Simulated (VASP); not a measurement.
# GaSi11N15 (a cell with a defect) (vacancy hop of N beside Ga) in VASP: further runs, part 3 of 3

VASP 6.6.1. Earlier steps stand in the parts before.

### Step 5. Single point, PBE

File INCAR:

```
ALGO = Normal ; EDIFF = 1E-6
ENCUT = 520 ; GGA = PE
GGA_COMPAT = False ; ISIF = 2
ISMEAR = -1 ; LASPH = True
LCHARG = False ; LREAL = False
LWAVE = False ; NBANDS = 85
NELECT = 130.0 ; NELM = 120
PREC = Accurate ; SIGMA = 0.01
```

File KPOINTS:

```
k-points
0
Gamma
  1 1 1
```

File POSCAR:

```
GaSi11N15
1.0
    7.6633883300      0.0000000000      0.0000000000
   -3.8316941700      6.6366889800      0.0000000000
    0.0000000000      0.0000000000      5.8522780000
Si N Ga
11 15 1
Direct
    0.2462030466      0.8325778135      0.3711631607
    0.4042635752      0.2351784157      0.1261180689
    0.8256000910      0.5955425984      0.1262658746
    0.1766426469      0.4156780600      0.3679975558
    0.5904326337      0.7629167218      0.3683510934
    0.7737689761      0.1833129447      0.1257346285
    0.2460740097      0.8323560162      0.8803269428
    0.8886081868      0.6981714849      0.6263070551
    0.1759079598      0.4145790180      0.8836167728
    0.5899091291      0.7635501702      0.8828268240
    0.8118303675      0.1263872697      0.6254010831
    0.3374289277      0.6704258725      0.3761559174
    0.6662664231      0.3353734078      0.1271439942
    0.9772064343      0.6870499753      0.3719197892
    0.3153214999      0.9744003402      0.1258709856
    0.6665933724      0.6957136328      0.1251109397
    0.3256826092      0.3091280918      0.3583127801
    0.0289309022      0.3552417489      0.1259536885
    0.7167077025      0.0306797562      0.3701936237
    0.3367022407      0.6694219080      0.8754852384
    0.9771355967      0.6864902083      0.8804668883
    0.3069789118      0.9561837264      0.6255015568
    0.6803400249      0.7191468539      0.6260555291
    0.3206404307      0.3035730627      0.8938770510
    0.0389921849      0.3331213813      0.6255934868
    0.7128946944      0.0315669456      0.8799146247
    0.3548902844      0.2137140981      0.6255483762
```

Potentials or basis: VASP PAW PBE potentials, release 64 (Si, N, Ga_d).

Run with:

```console
$ cat potpaw_PBE.64/Si/POTCAR potpaw_PBE.64/N/POTCAR potpaw_PBE.64/Ga_d/POTCAR > POTCAR
$ mpirun -np 1 vasp_gam > vasp.out
```

OUTCAR:

```text
EDIFF = 1E-6
   ENCUT = 520
   GGA = PE
   ISIF = 2
   ISMEAR = -1
   LASPH = True
   LREAL = False
   NELECT = 130.0
   NELM = 120
   PREC = Accurate

 ion  position               nearest neighbor table
   1  0.246  0.833  0.371-  22 1.70  12 1.70  15 1.72  14 1.79   8 2.82   7 2.87   5 2.94   4 2.96
                             7 2.98  27 3.00   2 3.05   3 3.14
   2  0.404  0.235  0.126-  24 1.69  17 1.69  13 1.75  15 1.76  27 2.94  27 2.95   3 3.02   6 3.05
[... 341 lines left out ...]
  Total      -12.4662335    -11.2082818     10.6665819     -4.7370954      0.0781265     -0.1779862
  in kB      -67.1040286    -60.3326465     57.4167501    -25.4991359      0.4205443     -0.9580756
  external PRESSURE =     -23.3399750 kB  Pullay stress =       0.0000000 kB

 VOLUME and BASIS-vectors are now :
 -----------------------------------------------------------------------------
  energy-cutoff  :      520.00
  volume of cell :      297.64
      direct lattice vectors                 reciprocal lattice vectors
     7.663388330  0.000000000  0.000000000     0.130490582  0.075338772  0.000000000
    -3.831694170  6.636688980  0.000000000     0.000000000  0.150677545  0.000000000
     0.000000000  0.000000000  5.852278000     0.000000000  0.000000000  0.170873632

 POSITION                                       TOTAL-FORCE (eV/Angst)
 -----------------------------------------------------------------------------------
     -1.30343      5.52556      2.17215        -0.058648     -0.095511     -0.031889
      2.19690      1.56081      0.73808         0.069040     -0.000388     -0.002280
      4.04496      3.95243      0.73894        -0.034287      0.027368     -0.016771
     -0.23907      2.75873      2.15362         0.077512      0.001241     -0.005625
      1.60145      5.06324      2.15569        -0.012656      0.065435      0.007295
      5.22729      1.21659      0.73583        -0.014034      0.050071     -0.001521
[... 19 lines left out ...]
      5.34223      0.20950      5.14951        -0.043619      0.062350      0.001371
      1.90078      1.41835      3.66088        -0.153583     -0.231877      0.001805
 -----------------------------------------------------------------------------------
    total drift:                               -0.000296      0.000633      0.000223

  FREE ENERGIE OF THE ION-ELECTRON SYSTEM (eV)
  ---------------------------------------------------
  free  energy   TOTEN  =      -222.6186766404 eV

  energy  without entropy=     -222.6186766404  energy(sigma->0) =     -222.61867664
```

OSZICAR:

```text
N       E                     dE             d eps       ncg     rms          rms(c)
DAV:   1     0.143078366502E+04    0.14308E+04   -0.67874E+04   223   0.177E+03
DAV:   2    -0.724528677835E+00   -0.14315E+04   -0.12811E+04   242   0.543E+02
DAV:   3    -0.243266761051E+03   -0.24254E+03   -0.23786E+03   207   0.175E+02
DAV:   4    -0.256530085784E+03   -0.13263E+02   -0.13192E+02   220   0.464E+01
DAV:   5    -0.256900620586E+03   -0.37053E+00   -0.36958E+00   212   0.729E+00    0.412E+01
DAV:   6    -0.222854074527E+03    0.34047E+02   -0.12198E+02   260   0.469E+01    0.176E+01
DAV:   7    -0.222749632082E+03    0.10444E+00   -0.10495E+01   196   0.111E+01    0.897E+00
DAV:   8    -0.222623975076E+03    0.12566E+00   -0.11065E+00   239   0.604E+00    0.291E+00
DAV:   9    -0.222611458153E+03    0.12517E-01   -0.18967E-01   252   0.339E+00    0.616E-01
DAV:  10    -0.222615515112E+03   -0.40570E-02   -0.40012E-02   183   0.881E-01    0.398E-01
DAV:  11    -0.222617921640E+03   -0.24065E-02   -0.53740E-03   220   0.329E-01    0.174E-01
DAV:  12    -0.222618463370E+03   -0.54173E-03   -0.87643E-04   244   0.177E-01    0.653E-02
DAV:  13    -0.222618643153E+03   -0.17978E-03   -0.28493E-04   196   0.691E-02    0.246E-02
DAV:  14    -0.222618665963E+03   -0.22811E-04   -0.44005E-05   204   0.284E-02    0.127E-02
DAV:  15    -0.222618674868E+03   -0.89052E-05   -0.12069E-05   196   0.192E-02    0.484E-03
DAV:  16    -0.222618676090E+03   -0.12217E-05   -0.15690E-06   156   0.769E-03    0.249E-03
DAV:  17    -0.222618676640E+03   -0.55035E-06   -0.78950E-07   140   0.395E-03
   1 F= -.22261868E+03 E0= -.22261868E+03  d E =-.751362E-11
```

stdout:

```text
POSCAR found type information on POSCAR SiN Ga
 POSCAR found :  3 types and      27 ions
 scaLAPACK will be used
 -----------------------------------------------------------------------------
|                                                                             |
|                                                                             |
|     You have a (more or less) 'large supercell' and for larger cells it     |
|     might be more efficient to use real-space projection operators.         |
|     Therefore, try LREAL= Auto in the INCAR file.                           |
|     Mind: For very accurate calculation, you might also keep the            |
|     reciprocal projection scheme (i.e. LREAL=.FALSE.).                      |
|                                                                             |
 -----------------------------------------------------------------------------

 LDA part: xc-table for (Slater+PW92), standard interpolation
 POSCAR, INCAR and KPOINTS ok, starting setup
 FFT: planning ... GRIDC
 FFT: planning ... GRID_SOFT
 FFT: planning ... GRID
 WAVECAR not read
 entering main loop
 the old and the new charge density differ
 old charge density:   132.00000 new  130.00000
    0.412E+01
```

Run time: 44 s. Hardware: 1 thread of Intel Xeon Platinum 8375C at 2.90GHz (Ice Lake), shared host; peak memory 0.42 GiB.

What came out:

| Item | Value |
| --- | --- |
| Free energy | -222.6187 eV |
| Largest force | 0.560 eV/Å |

Forces in eV/Å, atoms in the order of the input:
```
Si  -0.059 -0.096 -0.032
Si   0.069  0.000 -0.002
Si  -0.034  0.027 -0.017
Si   0.078  0.001 -0.006
Si  -0.013  0.065  0.007
Si  -0.014  0.050 -0.002
Si  -0.042 -0.065  0.020
Si   0.021  0.091 -0.010
Si   0.069  0.027  0.013
Si   0.005  0.065 -0.006
Si   0.194 -0.008  0.015
N    0.009 -0.013 -0.032
N   -0.002  0.031 -0.034
N   -0.017 -0.042 -0.051
N    0.056  0.004  0.002
N    0.003  0.092  0.004
N    0.111 -0.002  0.025
N    0.071 -0.030  0.002
N   -0.145  0.069  0.013
N    0.018  0.007  0.018
N   -0.007 -0.032  0.027
N   -0.460 -0.314  0.059
N    0.015  0.209 -0.004
N    0.101  0.037 -0.017
N    0.171 -0.005  0.004
N   -0.044  0.062  0.001
Ga  -0.154 -0.232  0.002
```

Caveat: the k points lie up to 1.07 Å⁻¹ apart; the cell carries a net charge on a neutralising background, which shifts energy and pressure; the cell is charged against a uniform background, so pressure and absolute levels hang on convention.

### Step 6. Single point, PBE

File INCAR:

```
SYSTEM = GaSi11N15
PREC = Accurate ; ENCUT = 520
EDIFF = 1E-6 ; ISMEAR = -1
SIGMA = 0.01 ; LREAL = .FALSE.
LASPH = .TRUE. ; NELM = 120
ALGO = Normal ; ISIF = 2
LWAVE = .FALSE. ; LCHARG = .TRUE.
GGA = PE ; LELF = .TRUE.
LVHAR = .TRUE. ; NBANDS = 85
NELECT = 130.0 ; GGA_COMPAT = .FALSE.
```

File KPOINTS:

```
regular mesh
0
G
  1 1 1
  0 0 0
```

File POSCAR:

```
GaSi11N15
1.0
    7.6633883300      0.0000000000      0.0000000000
   -3.8316941700      6.6366889800      0.0000000000
    0.0000000000      0.0000000000      5.8522780000
Si N Ga
11 15 1
Direct
    0.2725479229      0.8596480892      0.3804848300
    0.3977876425      0.2420663383      0.1274642114
    0.8374158922      0.5990413310      0.1301556420
    0.1674291635      0.4227862732      0.3715653973
    0.5933097458      0.7564063971      0.3680397616
    0.7758157097      0.1757536030      0.1259625739
    0.2660357587      0.8526845264      0.8745155305
    0.8812158246      0.6856896585      0.6285701055
    0.1651806369      0.4162929751      0.8785513949
    0.5898265220      0.7570749534      0.8828833832
    0.7817115933      0.1340460586      0.6220169308
    0.3414749078      0.6792277013      0.3834069400
    0.6658028449      0.3332830583      0.1350795365
    0.9921822929      0.7036318884      0.3813098079
    0.3099808218      0.9813874086      0.1253021473
    0.6628401075      0.6830853478      0.1238369059
    0.3119931070      0.3101284400      0.3602040094
    0.0255055178      0.3678539114      0.1248717166
    0.7421768100      0.0224342289      0.3642432912
    0.3366912592      0.6735182278      0.8712796966
    0.9888928412      0.7011222033      0.8772264407
    0.4310783203      1.0346077721      0.6101769260
    0.6603564675      0.6835663105      0.6271393806
    0.3047298988      0.2970588204      0.8900525573
    0.0174698999      0.3428980937      0.6248066138
    0.7206056570      0.0248738491      0.8819408442
    0.4101436403      0.2711523782      0.6244421403
```

Potentials or basis: VASP PAW PBE potentials, release 64 (Si, N, Ga_d).

Run with:

```console
$ cat potpaw_PBE.64/Si/POTCAR potpaw_PBE.64/N/POTCAR potpaw_PBE.64/Ga_d/POTCAR > POTCAR
$ mpirun -np 1 vasp_gam > vasp.out
```

OUTCAR:

```text
SYSTEM = GaSi11N15
   PREC = Accurate
   ENCUT = 520
   EDIFF = 1E-6
   ISMEAR = -1
   LREAL = .FALSE.
   LASPH = .TRUE.
   NELM = 120
   ISIF = 2
   GGA = PE
   NELECT = 130.0

 ion  position               nearest neighbor table
   1  0.273  0.860  0.380-  15 1.71  12 1.71  22 1.86  14 1.86   7 2.89   5 2.94   7 2.96   8 2.98
                             2 2.98   4 3.03
   2  0.398  0.242  0.127-  17 1.70  24 1.71  15 1.76  13 1.81  27 2.91  27 2.95   1 2.98   7 3.02
                             9 3.08   4 3.09   3 3.10
   3  0.837  0.599  0.130-  16 1.75  13 1.79  21 1.80  14 1.81   8 2.97   8 2.99   5 3.02   6 3.04
                            10 3.08   2 3.10
   4  0.167  0.423  0.372-  17 1.71  18 1.73  12 1.74  25 1.79   9 2.89   9 2.97   5 2.97   6 3.00
                            27 3.03   1 3.03  11 3.04   2 3.09
   5  0.593  0.756  0.368-  12 1.71  16 1.72  19 1.77  23 1.78  10 2.84  11 2.91   1 2.94   8 2.95
                             4 2.97  10 3.01   3 3.02   6 3.13
   6  0.776  0.176  0.126-  18 1.74  26 1.75  19 1.76  13 1.79  11 2.92  11 2.97   9 2.98   4 3.00
                             3 3.04  10 3.13   5 3.13
   7  0.266  0.853  0.875-  15 1.71  20 1.71  21 1.84  22 2.04   1 2.89  10 2.92   8 2.94   1 2.96
                             2 3.02   9 3.03
   8  0.881  0.686  0.629-  21 1.65  14 1.65  23 1.68   7 2.94   5 2.95  10 2.95   3 2.97   1 2.98
                             3 2.99
   9  0.165  0.416  0.879-  24 1.72  18 1.72  20 1.74  25 1.78   4 2.89   4 2.97   6 2.98  10 2.99
                            27 3.01   7 3.03  11 3.04   2 3.08
  10  0.590  0.757  0.883-  20 1.71  16 1.71  23 1.78  26 1.78   5 2.84   7 2.92  11 2.93   8 2.95
                             9 2.99   5 3.01   3 3.08   6 3.13
  11  0.782  0.134  0.622-  19 1.69  26 1.69  25 1.71  22 2.40   5 2.91   6 2.92  10 2.93   6 2.97
                             9 3.04   4 3.04
  12  0.341  0.679  0.383-   1 1.71   5 1.71   4 1.74
  13  0.666  0.333  0.135-   6 1.79   3 1.79   2 1.81
  14  0.992  0.704  0.381-   8 1.65   3 1.81   1 1.86
  15  0.310  0.981  0.125-   7 1.71   1 1.71   2 1.76
  16  0.663  0.683  0.124-  10 1.71   5 1.72   3 1.75
  17  0.312  0.310  0.360-   2 1.70   4 1.71  27 1.81
  18  0.026  0.368  0.125-   9 1.72   4 1.73   6 1.74
  19  0.742  0.022  0.364-  11 1.69   6 1.76   5 1.77
  20  0.337  0.674  0.871-   7 1.71  10 1.71   9 1.74
  21  0.989  0.701  0.877-   8 1.65   3 1.80   7 1.84
  22  0.431  0.035  0.610-   1 1.86  27 1.90   7 2.04  11 2.40
  23  0.660  0.684  0.627-   8 1.68  10 1.78   5 1.78
[... 201 lines left out ...]
 maximum number of plane-waves:      3980
 NGX is ok and might be reduce to    60
   NGX = 29   NGY = 29   NGZ = 21

 number of electron     130.0000002 magnetization

 Free energy of the ion-electron system (eV)
  ---------------------------------------------------
  ext. energy  EPLUGINS =         0.00000000
  ---------------------------------------------------
  free energy    TOTEN  =      -220.65721751 eV

  energy without entropy =     -220.65721751  energy(sigma->0) =     -220.65721751

 E-fermi :   6.3810     XC(G=0): -10.5390

 val. band max:        6.1054812528   @ k =   0.0000   0.0000   0.0000
 cond. band min:       7.7801403268   @ k =   0.0000   0.0000   0.0000
 fundamental gap:      1.6746590740
 Fermi energy:         6.3809779842

 k-point     1 :       0.0000    0.0000    0.0000
  band No.  band energies     occupation
      1     -11.6770      2.00000
      2     -10.4632      2.00000
      3     -10.2598      2.00000
      4      -9.6063      2.00000
      5      -9.5716      2.00000
      6      -9.4256      2.00000
[... 69 lines left out ...]
     76      11.6119      0.00000
     77      11.7880      0.00000
 [bands above 77 left out]

------------------------ aborting loop because EDIFF is reached ----------------------------------------

  FORCE on cell =-STRESS in cart. coord.  units (eV):
  Direction    XX          YY          ZZ          XY          YZ          ZX
  --------------------------------------------------------------------------------------
  -------------------------------------------------------------------------------------
  Total      -25.4209895    -28.3802711      2.9637125     -8.8405098      0.6809834      0.1511638
  in kB     -136.8377065   -152.7671141     15.9532588    -47.5872542      3.6656407      0.8136942
  external PRESSURE =     -91.2171873 kB  Pullay stress =       0.0000000 kB

 VOLUME and BASIS-vectors are now :
 -----------------------------------------------------------------------------
  energy-cutoff  :      520.00
  volume of cell :      297.64
      direct lattice vectors                 reciprocal lattice vectors
     7.663388330  0.000000000  0.000000000     0.130490582  0.075338772  0.000000000
    -3.831694170  6.636688980  0.000000000     0.000000000  0.150677545  0.000000000
     0.000000000  0.000000000  5.852278000     0.000000000  0.000000000  0.170873632

 POSITION                                       TOTAL-FORCE (eV/Angst)
 -----------------------------------------------------------------------------------
     -1.20527      5.70522      2.22670         0.241416      0.197402     -0.309428
      2.12088      1.60652      0.74596         0.056767      0.163046     -0.069149
      4.12210      3.97565      0.76171         0.185084      0.233814     -0.070794
     -0.33691      2.80590      2.17450         0.027300      0.023303     -0.010131
      1.64845      5.02003      2.15387        -0.001541     -0.051733      0.010430
      5.27194      1.16642      0.73717        -0.035353      0.131840     -0.027437
[... 19 lines left out ...]
      5.42697      0.16508      5.16136         0.154574      0.060554      0.116052
      2.10412      1.79955      3.65441        -0.252356     -0.628218     -0.033436
 -----------------------------------------------------------------------------------
    total drift:                                0.000068     -0.000186     -0.000678

  FREE ENERGIE OF THE ION-ELECTRON SYSTEM (eV)
  ---------------------------------------------------
  free  energy   TOTEN  =      -220.6572175136 eV

  energy  without entropy=     -220.6572175136  energy(sigma->0) =     -220.65721751
```

stdout:

```text
POSCAR found type information on POSCAR SiN Ga
 POSCAR found :  3 types and      27 ions
 scaLAPACK will be used
 -----------------------------------------------------------------------------
|                                                                             |
|                                                                             |
|     You have a (more or less) 'large supercell' and for larger cells it     |
|     might be more efficient to use real-space projection operators.         |
|     Therefore, try LREAL= Auto in the INCAR file.                           |
|     Mind: For very accurate calculation, you might also keep the            |
|     reciprocal projection scheme (i.e. LREAL=.FALSE.).                      |
|                                                                             |
 -----------------------------------------------------------------------------

 LDA part: xc-table for (Slater+PW92), standard interpolation
 POSCAR, INCAR and KPOINTS ok, starting setup
 FFT: planning ... GRIDC
 FFT: planning ... GRID_SOFT
 FFT: planning ... GRID
 WAVECAR not read
 entering main loop
 the old and the new charge density differ
 old charge density:   132.00000 new  130.00000
    0.395E+01
```

Run time: 43 s. Hardware: 1 thread of Intel Xeon Platinum 8375C at 2.90GHz (Ice Lake), shared host; peak memory 0.42 GiB.

Results:

* Free energy: -220.6572 eV
* Largest force: 2.834 eV/Å

Forces on the atoms (eV/Å):
```
Si   0.241  0.197 -0.309
Si   0.057  0.163 -0.069
Si   0.185  0.234 -0.071
Si   0.027  0.023 -0.010
Si  -0.002 -0.052  0.010
Si  -0.035  0.132 -0.027
Si   0.421  0.433 -0.154
Si   0.031  0.180 -0.040
Si  -0.008  0.152  0.024
Si   0.068  0.011 -0.002
Si   0.274 -0.201  0.138
N    0.000 -0.051 -0.073
N    0.056  0.159 -0.135
N    0.074  0.364 -0.003
N    0.127  0.166 -0.126
N    0.093  0.099  0.028
N    0.050 -0.026 -0.005
N    0.016  0.073  0.030
N   -0.384  0.078  0.049
N    0.084  0.057 -0.055
N    0.187  0.401 -0.133
N   -1.431 -2.280  0.887
N    0.042  0.161 -0.022
N   -0.026  0.071 -0.023
N   -0.050  0.022  0.011
N    0.155  0.061  0.116
Ga  -0.252 -0.628 -0.033
```

Caveat: the k points lie up to 1.07 Å⁻¹ apart; the cell carries a net charge on a neutralising background, which shifts energy and pressure; the cell is charged against a uniform background, so pressure and absolute levels hang on convention.
